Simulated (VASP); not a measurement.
# BiW (rocksalt type) (Fm-3m) in VASP: notebook

BiW (rocksalt type) is run at these levels: PBE; tasks: single point, relaxation of cell and atoms.

Program: VASP 6.6.1. These are calculated values, not measurements. Logs are shortened: lines on timing, memory, paths and dates and some standing lists are left out, and cuts for length are marked.

**1. The cell of the first run**

It takes space group Fm-3m (No. 225, cubic). Conventional cell: a = 5.332 Å, b = 5.332 Å, c = 5.332 Å, α = 90.00°, β = 90.00°, γ = 90.00°. W (site symmetry m-3m) has 6 Bi at 2.67 Å within 3.5 Å. Within 3.5 Å of Bi (site symmetry m-3m) lie 6 W at 2.67 Å.

**2. Single point, PBE**

File INCAR:

```
  PREC = Accurate
  ENCUT = 520
  EDIFF = 1E-6
  ISMEAR = -1
  SIGMA = 0.1
  LREAL = False
  LASPH = True
  NELM = 80
  ALGO = Normal
  ISIF = 2
  LWAVE = False
  LCHARG = False
  GGA = PE
  NBANDS = 22
```

File KPOINTS:

```
Automatic mesh
0
Gamma
  12 12 12
```

File POSCAR:

```
BiW
1.0
    0.0000000000      2.6661557203      2.6661557203
    2.6661557203      0.0000000000      2.6661557203
    2.6661557203      2.6661557203      0.0000000000
W Bi
1 1
Direct
    0.0000000000      0.0000000000      0.0000000000
    0.5000000000      0.5000000000      0.5000000000
```

Potentials or basis: VASP PAW PBE potentials, release 64 (W_sv, Bi_d).

Run with:

```bash
$ cat potpaw_PBE.64/W_sv/POTCAR potpaw_PBE.64/Bi_d/POTCAR > POTCAR
$ mpirun -np 1 vasp_std > vasp.out
```

OUTCAR:

```text
PREC = Accurate
   ENCUT = 520
   EDIFF = 1E-6
   ISMEAR = -1
   LREAL = False
   LASPH = True
   NELM = 80
   ISIF = 2
   GGA = PE

 ion  position               nearest neighbor table
   1  0.000  0.000  0.000-   2 2.67   2 2.67   2 2.67   2 2.67   2 2.67   2 2.67
   2  0.500  0.500  0.500-   1 2.67   1 2.67   1 2.67   1 2.67   1 2.67   1 2.67

  LATTYP: Found a face centered cubic cell.
 ALAT       =     5.3323114406

  Lattice vectors:

 A1 = (   0.0000000000,   2.6661557203,   2.6661557203)
 A2 = (   2.6661557203,   0.0000000000,   2.6661557203)
 A3 = (   2.6661557203,   2.6661557203,   0.0000000000)

Analysis of symmetry for initial positions (statically):
=====================================================================
 Subroutine PRICEL returns:
 Original cell was already a primitive cell.

 Routine SETGRP: Setting up the symmetry group for a
 face centered cubic supercell.

 Subroutine GETGRP returns: Found 48 space group operations
 (whereof 48 operations were pure point group operations)
 out of a pool of 48 trial point group operations.

The static configuration has the point symmetry O_h .

Analysis of symmetry for dynamics (positions and initial velocities):
=====================================================================
 Subroutine PRICEL returns:
 Original cell was already a primitive cell.

 Routine SETGRP: Setting up the symmetry group for a
 face centered cubic supercell.

 Subroutine GETGRP returns: Found 48 space group operations
 (whereof 48 operations were pure point group operations)
 out of a pool of 48 trial point group operations.

The dynamic configuration has the point symmetry O_h .

 Subroutine INISYM returns: Found 48 space group operations
 (whereof 48 operations are pure point group operations),
 and found     1 'primitive' translations

----------------------------------------------------------------------------------------

                                     Primitive cell

  volume of cell :      37.9041

  direct lattice vectors                    reciprocal lattice vectors
     0.000000000  2.666155720  2.666155720    -0.187535933  0.187535933  0.187535933
     2.666155720  0.000000000  2.666155720     0.187535933 -0.187535933  0.187535933
     2.666155720  2.666155720  0.000000000     0.187535933  0.187535933 -0.187535933

  length of vectors
[... 70 lines left out ...]
   NGX,Y,Z   is equivalent  to a cutoff of  12.35, 12.35, 12.35 a.u.
   NGXF,Y,Z  is equivalent  to a cutoff of  24.69, 24.69, 24.69 a.u.
 SYSTEM =  unknown system
   PREC   = accura    normal or accurate (medium, high low for compatibility)
   ISTART =      0    job   : 0-new  1-cont  2-samecut
   ICHARG =      2    charge: 1-file 2-atom 10-const
   ISPIN  =      1    spin polarized calculation?
   LNONCOLLINEAR =      F non collinear calculations
   LSORBIT =      F    spin-orbit coupling
   LASPH  =      T    aspherical Exc in radial PAW
   ENCUT  =  520.0 eV  38.22 Ry    6.18 a.u.   7.01  7.01  7.01*2*pi/ulx,y,z
   NELM   =     80;   NELMIN=  2; NELMDL= -5     # of ELM steps
   EDIFF  = 0.1E-05   stopping-criterion for ELM
   LREAL  =      F    real-space projection
   EDIFFG = 0.1E-04   stopping-criterion for IOM
   NSW    =      0    number of steps for IOM
   IBRION =     -1    ionic relax: 0-MD 1-quasi-New 2-CG
   NFREE  =      0    steps in history (QN), initial steepest desc. (CG)
   ISIF   =      2    stress and relaxation
   ISYM   =      2    0-nonsym 1-usesym 2-fastsym
   POTIM  = 0.5000    time-step for ionic-motion
   TEBEG  =    0.0;   TEEND  =   0.0 temperature during run
   PSTRESS=    0.0 pullay stress
   NELECT =      29.0000    total number of electrons
   NUPDOWN=      -1.0000    fix difference up-down
   EMIN   =  10.00;   EMAX   =-10.00  energy-range for DOS
   EFERMI =   0.00;   METHOD = LEGACY
   ISMEAR =    -1;   SIGMA  =   0.10  broadening in eV -4-tet -1-fermi 0-gaus
   EFERMI_NEDOS =   21; number of points for ismear=-14 and -15
   IALGO  =     38    algorithm
   IMIX   =      4    mixing-type and parameters
     AMIX     =   0.40;   BMIX     =  1.00
     AMIX_MAG =   1.60;   BMIX_MAG =  1.00
  volume/ion in A,a.u.               =      18.95       127.89
  Fermi-wavevector in a.u.,A,eV,Ry     =   1.497311  2.829507 30.503445  2.241940
  Thomas-Fermi vector in A             =   2.609215
   LORBIT       =      0    0 simple, 1 ext, 2 COOP (PROOUT), +10 PAW based schemes
   GGA     = PE    functional components
   LHFCALC =     F    Hartree Fock is set to
   AEXX    =    0.0000 exact exchange contribution
   IVDW    =     0    specifies the selected vdW correction
   LEPSILON=     F    determine dielectric tensor
   LRPA    =     F    only Hartree local field effects (RPA)
 non-spin polarized calculation
  energy-cutoff  :      520.00
  volume of cell :       37.90
 maximum number of plane-waves:      1036
   NGX = 13   NGY = 13   NGZ = 13

 number of electron      28.9999992 magnetization

 Free energy of the ion-electron system (eV)
  ---------------------------------------------------
  ext. energy  EPLUGINS =         0.00000000
  ---------------------------------------------------
  free energy    TOTEN  =       -12.30000264 eV

  energy without entropy =      -12.20524052  energy(sigma->0) =      -12.25262158

 E-fermi :  12.2661     XC(G=0): -12.6282

 val. band max:       12.2659764273   @ k =  -0.3333   0.1667   0.0000
 cond. band min:      12.2721897094   @ k =  -0.4167   0.2500   0.0833
 fundamental gap:      0.0062132821
 Fermi energy:        12.2661146816

 k-point     1 :       0.0000    0.0000    0.0000
  band No.  band energies     occupation
      1     -61.7058      2.00000
      2     -26.0631      2.00000
      3     -26.0631      2.00000
      4     -26.0631      2.00000
      5     -11.2714      2.00000
      6     -11.2714      2.00000
[... 589 lines left out ...]
     21      22.6852      0.00000
     22      24.4764      0.00000

 [... further k-points ...]
[... 5 lines left out ...]
  --------------------------------------------------------------------------------------
  -------------------------------------------------------------------------------------
  Total        9.0720516      9.0720516      9.0720516      0.0000000     -0.0000000      0.0000000
  in kB      383.4683836    383.4683836    383.4683836      0.0000000     -0.0000000      0.0000000
  external PRESSURE =     383.4683836 kB  Pullay stress =       0.0000000 kB

 VOLUME and BASIS-vectors are now :
 -----------------------------------------------------------------------------
  energy-cutoff  :      520.00
  volume of cell :       37.90
      direct lattice vectors                 reciprocal lattice vectors
     0.000000000  2.666155720  2.666155720    -0.187535933  0.187535933  0.187535933
     2.666155720  0.000000000  2.666155720     0.187535933 -0.187535933  0.187535933
     2.666155720  2.666155720  0.000000000     0.187535933  0.187535933 -0.187535933

 POSITION                                       TOTAL-FORCE (eV/Angst)
 -----------------------------------------------------------------------------------
      0.00000      0.00000      0.00000        -0.000000      0.000000     -0.000000
      2.66616      2.66616      2.66616         0.000000     -0.000000      0.000000
 -----------------------------------------------------------------------------------
    total drift:                                0.000000      0.000000      0.000000

  FREE ENERGIE OF THE ION-ELECTRON SYSTEM (eV)
  ---------------------------------------------------
  free  energy   TOTEN  =       -12.3000026369 eV

  energy  without entropy=      -12.2052405185  energy(sigma->0) =      -12.25262158
```

OSZICAR:

```text
N       E                     dE             d eps       ncg     rms          rms(c)
DAV:   1     0.285952897774E+03    0.28595E+03   -0.15099E+04  3212   0.168E+03
DAV:   2     0.463185130810E+01   -0.28132E+03   -0.27250E+03  3282   0.467E+02
DAV:   3    -0.121901765315E+02   -0.16822E+02   -0.16382E+02  3832   0.113E+02
DAV:   4    -0.125971468297E+02   -0.40697E+00   -0.40592E+00  3738   0.177E+01
DAV:   5    -0.126092272220E+02   -0.12080E-01   -0.12079E-01  4180   0.311E+00    0.170E+01
DAV:   6    -0.123391709528E+02    0.27006E+00   -0.51624E-01  3624   0.602E+00    0.727E+00
DAV:   7    -0.123044784158E+02    0.34693E-01   -0.51084E-02  4326   0.290E+00    0.255E+00
DAV:   8    -0.123002746832E+02    0.42037E-02   -0.55733E-03  4190   0.846E-01    0.149E-01
DAV:   9    -0.122999964365E+02    0.27825E-03   -0.12541E-03  3804   0.456E-01    0.387E-02
DAV:  10    -0.123000032732E+02   -0.68367E-05   -0.44725E-05  4758   0.604E-02    0.167E-02
DAV:  11    -0.123000026369E+02    0.63634E-06   -0.66797E-06  4128   0.341E-02
   1 F= -.12300003E+02 E0= -.12252622E+02  d E =-.947621E-01
```

stdout:

```text
POSCAR found type information on POSCAR W Bi
 POSCAR found :  2 types and       2 ions
 scaLAPACK will be used
 LDA part: xc-table for (Slater+PW92), standard interpolation
 POSCAR, INCAR and KPOINTS ok, starting setup
 FFT: planning ... GRIDC
 FFT: planning ... GRID_SOFT
 FFT: planning ... GRID
 WAVECAR not read
 entering main loop
```

Run time: 36 s. Hardware: 1 thread of Intel Xeon Platinum 8259CL at 2.50GHz (Skylake/Cascade Lake), shared host; peak memory 0.2 GiB.

Results:

| Property | Result |
| --- | --- |
| Free energy | -12.3000 eV |
| Pressure | 38.3 GPa |
| Band gap on the k mesh | zero (an odd number of electrons rules out a gap without spin polarisation) |

Levels at points of the mesh, in eV from the Fermi level:
| k point | band 13 | band 14 | band 15 | band 16 | band 17 | band 18 |
| --- | --- | --- | --- | --- | --- | --- |
| (0.00, 0.00, 0.00) | -1.61 | -0.58 | -0.58 | 1.63 | 1.63 | 1.63 |
| (0.50, 0.00, 0.00) | -4.37 | -0.13 | -0.13 | 0.29 | 3.72 | 7.03 |
| (0.50, 0.50, 0.00) | -1.63 | -1.63 | 0.23 | 0.73 | 0.73 | 1.07 |

Caveat: the cell stands under pressure; spin-orbit coupling is left out, which moves the levels of the heavy elements.

(Part 1 of 2 ends here.)
